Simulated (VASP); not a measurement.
# ZnSe (F-43m) in VASP: single point with PBE

Aim: the single point of ZnSe with PBE.

All numbers are computed with VASP 6.6.1; they aren't measurements. Logs are shortened: lines on timing, memory, paths and dates and some standing lists are left out, and cuts for length are marked.

## Step 1: The cell of the first run

Symmetry: F-43m, No. 216, cubic system. The conventional cell has a = 5.605 Å, b = 5.605 Å, c = 5.605 Å, α = 90.00°, β = 90.00°, γ = 90.00°. Within 3.2 Å of Zn (site symmetry -43m) lie 4 Se at 2.43 Å. Within 3.2 Å of Se (site symmetry -43m) lie 4 Zn at 2.43 Å.

## Step 2: Single point, PBE

Contents of POSCAR:

```
ZnSe
1.0
    0.0000000000      2.8025150000      2.8025150000
    2.8025150000      0.0000000000      2.8025150000
    2.8025150000      2.8025150000      0.0000000000
Zn Se
1 1
Direct
    0.0000000000      0.0000000000      0.0000000000
    0.2500000000      0.2500000000      0.2500000000
```

Contents of INCAR.step1:

```
PREC = Accurate
ENCUT = 400
EDIFF = 1E-6
ISMEAR = -1
SIGMA = 0.1
LREAL = False
LASPH = True
NELM = 120
ALGO = Normal
ISIF = 2
LWAVE = False
LCHARG = True
GGA = PE
NBANDS = 16
GGA_COMPAT = False
NEDOS = 2001
LORBIT = 11
```

Contents of KPOINTS.step1:

```
regular mesh
0
Gamma
  8 8 8
```

Contents of INCAR.step2:

```
PREC = Accurate
ENCUT = 400
EDIFF = 1E-6
ISMEAR = -5
SIGMA = 0.1
LREAL = False
LASPH = True
NELM = 120
ALGO = Normal
ISIF = 2
LWAVE = False
LCHARG = False
GGA = PE
LORBIT = 11
NEDOS = 1001
ICHARG = 11
GGA_COMPAT = False
```

Contents of KPOINTS.step2:

```
regular mesh
0
Gamma
  12 12 12
```

Potentials or basis: VASP PAW PBE potentials, release 64 (Zn, Se).

Command:

```bash
$ cat potpaw_PBE.64/Zn/POTCAR potpaw_PBE.64/Se/POTCAR > POTCAR
$ cp INCAR.step1 INCAR
$ cp KPOINTS.step1 KPOINTS
$ mpirun -np 1 vasp_std > vasp.out
$ cp INCAR.step2 INCAR
$ cp KPOINTS.step2 KPOINTS
$ mpirun -np 1 vasp_std > vasp.out
```

OUTCAR:

```text
PREC = Accurate
   ENCUT = 400
   EDIFF = 1E-6
   ISMEAR = -5
   LREAL = False
   LASPH = True
   NELM = 120
   ISIF = 2
   GGA = PE
   LORBIT = 11
   ICHARG = 11

 ion  position               nearest neighbor table
   1  0.000  0.000  0.000-   2 2.43   2 2.43   2 2.43   2 2.43
   2  0.250  0.250  0.250-   1 2.43   1 2.43   1 2.43   1 2.43

  LATTYP: Found a face centered cubic cell.
 ALAT       =     5.6050300000

  Lattice vectors:

 A1 = (   0.0000000000,   2.8025150000,   2.8025150000)
 A2 = (   2.8025150000,   0.0000000000,   2.8025150000)
 A3 = (   2.8025150000,   2.8025150000,   0.0000000000)

Analysis of symmetry for initial positions (statically):
=====================================================================
 Subroutine PRICEL returns:
 Original cell was already a primitive cell.

 Routine SETGRP: Setting up the symmetry group for a
 face centered cubic supercell.

 Subroutine GETGRP returns: Found 24 space group operations
 (whereof 24 operations were pure point group operations)
 out of a pool of 48 trial point group operations.

The static configuration has the point symmetry T_d .

Analysis of symmetry for dynamics (positions and initial velocities):
=====================================================================
 Subroutine PRICEL returns:
 Original cell was already a primitive cell.

 Routine SETGRP: Setting up the symmetry group for a
 face centered cubic supercell.

 Subroutine GETGRP returns: Found 24 space group operations
 (whereof 24 operations were pure point group operations)
 out of a pool of 48 trial point group operations.

The dynamic configuration has the point symmetry T_d .

 Subroutine INISYM returns: Found 24 space group operations
 (whereof 24 operations are pure point group operations),
 and found     1 'primitive' translations

----------------------------------------------------------------------------------------

                                     Primitive cell

  volume of cell :      44.0224

  direct lattice vectors                    reciprocal lattice vectors
     0.000000000  2.802515000  2.802515000    -0.178411177  0.178411177  0.178411177
     2.802515000  0.000000000  2.802515000     0.178411177 -0.178411177  0.178411177
     2.802515000  2.802515000  0.000000000     0.178411177  0.178411177 -0.178411177

  length of vectors
     3.963354722  3.963354722  3.963354722     0.309017223  0.309017223  0.309017223

  position of ions in fractional coordinates (direct lattice)
     0.000000000  0.000000000  0.000000000
     0.250000000  0.250000000  0.250000000

  ion indices of the primitive-cell ions
   primitive index   ion index
                 1           1
                 2           2

----------------------------------------------------------------------------------------

 KPOINTS: regular mesh

Automatic generation of k-mesh.
 Grid dimensions read from file:
 generate k-points for:   12   12   12

 Generating k-lattice:

  Cartesian coordinates                     Fractional coordinates (reciprocal lattice)
    -0.014867598  0.014867598  0.014867598     0.083333333  0.000000000  0.000000000
     0.014867598 -0.014867598  0.014867598     0.000000000  0.083333333  0.000000000
     0.014867598  0.014867598 -0.014867598     0.000000000  0.000000000  0.083333333

  Length of vectors
     0.025751435  0.025751435  0.025751435

  Shift w.r.t. Gamma in fractional coordinates (k-lattice)
     0.000000000  0.000000000  0.000000000

 TETIRR: Found    247 inequivalent tetrahedra from    10368

 Subroutine IBZKPT returns following result:
 ===========================================

 Found     72 irreducible k-points:

 Following reciprocal coordinates:
            Coordinates               Weight
  0.000000  0.000000  0.000000      1.000000
  0.083333  0.000000  0.000000      8.000000
  0.166667  0.000000  0.000000      8.000000
  0.250000  0.000000  0.000000      8.000000
  0.333333  0.000000  0.000000      8.000000
  0.416667  0.000000  0.000000      8.000000
[... 16 lines left out ...]
  0.500000  0.166667  0.000000     24.000000
 -0.416667  0.166667  0.000000     24.000000
 [... further k-points ...]
   k-points           NKPTS =     72   k-points in BZ     NKDIM =     72   number of bands    NBANDS=     13
   number of dos      NEDOS =   1001   number of ions     NIONS =      2
   total plane-waves  NPLWV =  21952
   dimension x,y,z NGX =    28 NGY =   28 NGZ =   28
   dimension x,y,z NGXF=    56 NGYF=   56 NGZF=   56
   ions per type =               1   1
   NGX,Y,Z   is equivalent  to a cutoff of  11.74, 11.74, 11.74 a.u.
   NGXF,Y,Z  is equivalent  to a cutoff of  23.49, 23.49, 23.49 a.u.
 SYSTEM =  unknown system
   PREC   = accura    normal or accurate (medium, high low for compatibility)
   ISTART =      0    job   : 0-new  1-cont  2-samecut
   ICHARG =     11    charge: 1-file 2-atom 10-const
   ISPIN  =      1    spin polarized calculation?
   LNONCOLLINEAR =      F non collinear calculations
   LSORBIT =      F    spin-orbit coupling
   LASPH  =      T    aspherical Exc in radial PAW
   ENCUT  =  400.0 eV  29.40 Ry    5.42 a.u.   6.46  6.46  6.46*2*pi/ulx,y,z
   NELM   =    120;   NELMIN=  2; NELMDL=  0     # of ELM steps
   EDIFF  = 0.1E-05   stopping-criterion for ELM
   LREAL  =      F    real-space projection
   EDIFFG = 0.1E-04   stopping-criterion for IOM
   NSW    =      0    number of steps for IOM
   IBRION =     -1    ionic relax: 0-MD 1-quasi-New 2-CG
   NFREE  =      0    steps in history (QN), initial steepest desc. (CG)
   ISIF   =      2    stress and relaxation
   ISYM   =      2    0-nonsym 1-usesym 2-fastsym
   POTIM  = 0.5000    time-step for ionic-motion
   TEBEG  =    0.0;   TEEND  =   0.0 temperature during run
   PSTRESS=    0.0 pullay stress
   NELECT =      18.0000    total number of electrons
   NUPDOWN=      -1.0000    fix difference up-down
   EMIN   =  10.00;   EMAX   =-10.00  energy-range for DOS
   EFERMI =   0.00;   METHOD = LEGACY
   ISMEAR =    -5;   SIGMA  =   0.10  broadening in eV -4-tet -1-fermi 0-gaus
   EFERMI_NEDOS =   21; number of points for ismear=-14 and -15
   IALGO  =     38    algorithm
   IMIX   =      4    mixing-type and parameters
     AMIX     =   0.40;   BMIX     =  1.00
     AMIX_MAG =   1.60;   BMIX_MAG =  1.00
  volume/ion in A,a.u.               =      22.01       148.54
  Fermi-wavevector in a.u.,A,eV,Ry     =   1.215088  2.296183 20.088169  1.476439
  Thomas-Fermi vector in A             =   2.350486
   LORBIT       =     11    0 simple, 1 ext, 2 COOP (PROOUT), +10 PAW based schemes
   GGA     = PE    functional components
   LHFCALC =     F    Hartree Fock is set to
   AEXX    =    0.0000 exact exchange contribution
   IVDW    =     0    specifies the selected vdW correction
   LEPSILON=     F    determine dielectric tensor
   LRPA    =     F    only Hartree local field effects (RPA)
 non-spin polarized calculation
 Fermi weights with tetrahedron method with Bloechl corrections
  energy-cutoff  :      400.00
  volume of cell :       44.02
 maximum number of plane-waves:       821
 NGX is ok and might be reduce to    28

 number of electron      18.0000005 magnetization

 Free energy of the ion-electron system (eV)
  ---------------------------------------------------
  ext. energy  EPLUGINS =         0.00000000
  ---------------------------------------------------
  free energy    TOTEN  =        -5.98623865 eV

  energy without entropy =       -5.98623865  energy(sigma->0) =       -5.98623865

 E-fermi :   1.9197     XC(G=0):  -9.4749

 val. band max:        1.9054010474   @ k =   0.0000   0.0000   0.0000
 cond. band min:       3.3309110784   @ k =   0.0000   0.0000   0.0000
 fundamental gap:      1.4255100311
 Fermi energy:         1.9197136001

 k-point     1 :       0.0000    0.0000    0.0000
  band No.  band energies     occupation
      1     -11.5744      2.00000
      2      -4.7657      2.00000
      3      -4.7657      2.00000
      4      -4.7657      2.00000
      5      -4.3632      2.00000
      6      -4.3632      2.00000
      7       1.9054      2.00000
      8       1.9054      2.00000
      9       1.9054      2.00000
     10       3.3309      0.00000
     11       7.6918      0.00000
     12       7.6918      0.00000
     13       7.6918      0.00000

 k-point     2 :       0.0833    0.0000    0.0000
  band No.  band energies     occupation
      1     -11.5259      2.00000
      2      -4.7643      2.00000
      3      -4.7577      2.00000
      4      -4.7577      2.00000
      5      -4.3640      2.00000
      6      -4.3640      2.00000
      7       1.1546      2.00000
      8       1.8296      2.00000
      9       1.8296      2.00000
     10       3.9325      0.00000
     11       7.6375      0.00000
     12       7.8195      0.00000
     13       7.8195      0.00000

 k-point     3 :       0.1667    0.0000    0.0000
  band No.  band energies     occupation
      1     -11.3884      2.00000
      2      -4.7530      2.00000
      3      -4.7370      2.00000
      4      -4.7370      2.00000
      5      -4.3651      2.00000
      6      -4.3651      2.00000
      7      -0.0434      2.00000
      8       1.6367      2.00000
      9       1.6367      2.00000
     10       4.5729      0.00000
     11       7.8162      0.00000
     12       8.1118      0.00000
     13       8.1118      0.00000
[... 305 lines left out ...]
 k-point    23 :       0.5000    0.1667    0.0000
  band No.  band energies     occupation
      1     -10.6617      2.00000
      2      -4.6726      2.00000
      3      -4.6277      2.00000
      4      -4.4273      2.00000
      5      -4.3393      2.00000
      6      -4.2222      2.00000
      7      -3.1421      2.00000
      8      -0.0841      2.00000
      9       0.5811      2.00000
     10       5.6150      0.00000
     11       7.6769      0.00000
     12       9.2523      0.00000
     13      10.0163      0.00000

 k-point    24 :      -0.4167    0.1667    0.0000
  band No.  band energies     occupation
      1     -10.6441      2.00000
      2      -4.6654      2.00000
      3      -4.6325      2.00000
      4      -4.3882      2.00000
      5      -4.3516      2.00000
      6      -4.1831      2.00000
      7      -3.2611      2.00000
      8      -0.2559      2.00000
      9       0.7187      2.00000
     10       5.6559      0.00000
     11       7.7555      0.00000
     12       9.0680      0.00000
     13      10.5311      0.00000

 [... further k-points ...]

------------------------ aborting loop because EDIFF is reached ----------------------------------------

  FORCE on cell =-STRESS in cart. coord.  units (eV):
  Direction    XX          YY          ZZ          XY          YZ          ZX
  --------------------------------------------------------------------------------------
  -------------------------------------------------------------------------------------
  Total        1.2360517      1.2360517      1.2360517      0.0000000     -0.0000000      0.0000000
  in kB       44.9855863     44.9855863     44.9855863      0.0000000     -0.0000000      0.0000000
  external PRESSURE =      44.9855863 kB  Pullay stress =       0.0000000 kB

 VOLUME and BASIS-vectors are now :
 -----------------------------------------------------------------------------
  energy-cutoff  :      400.00
  volume of cell :       44.02
      direct lattice vectors                 reciprocal lattice vectors
     0.000000000  2.802515000  2.802515000    -0.178411177  0.178411177  0.178411177
     2.802515000  0.000000000  2.802515000     0.178411177 -0.178411177  0.178411177
     2.802515000  2.802515000  0.000000000     0.178411177  0.178411177 -0.178411177

 POSITION                                       TOTAL-FORCE (eV/Angst)
 -----------------------------------------------------------------------------------
      0.00000      0.00000      0.00000        -0.000000     -0.000000     -0.000000
      1.40126      1.40126      1.40126         0.000000      0.000000      0.000000
 -----------------------------------------------------------------------------------
    total drift:                                0.000001      0.000001      0.000001

  FREE ENERGIE OF THE ION-ELECTRON SYSTEM (eV)
  ---------------------------------------------------
  free  energy   TOTEN  =        -5.9862386524 eV

  energy  without entropy=       -5.9862386524  energy(sigma->0) =       -5.98623865

 total charge

# of ion       s       p       d       tot
------------------------------------------
    1        0.542   0.474   9.788  10.804
    2        1.436   2.448   0.033   3.917
--------------------------------------------------
tot          1.978   2.922   9.821  14.721
```

Wall time 16 s (1 thread of Intel Xeon 8481C, shared host); peak memory 0.17 GiB.

Results:

| Property | Result |
| --- | --- |
| Valence electrons inside the program's atomic spheres | Zn 10.80; Se 3.92 |

Levels at points of the mesh, in eV from the valence-band top:
```csv
k point,band 7,band 8,band 9,band 10,band 11,band 12
"(0.00, 0.00, 0.00)",0.00,0.00,0.00,1.43,5.79,5.79
"(0.50, 0.00, 0.00)",-5.45,-0.92,-0.92,2.60,6.37,6.37
"(0.50, 0.50, 0.00)",-4.90,-2.31,-2.31,2.90,3.45,10.99
```
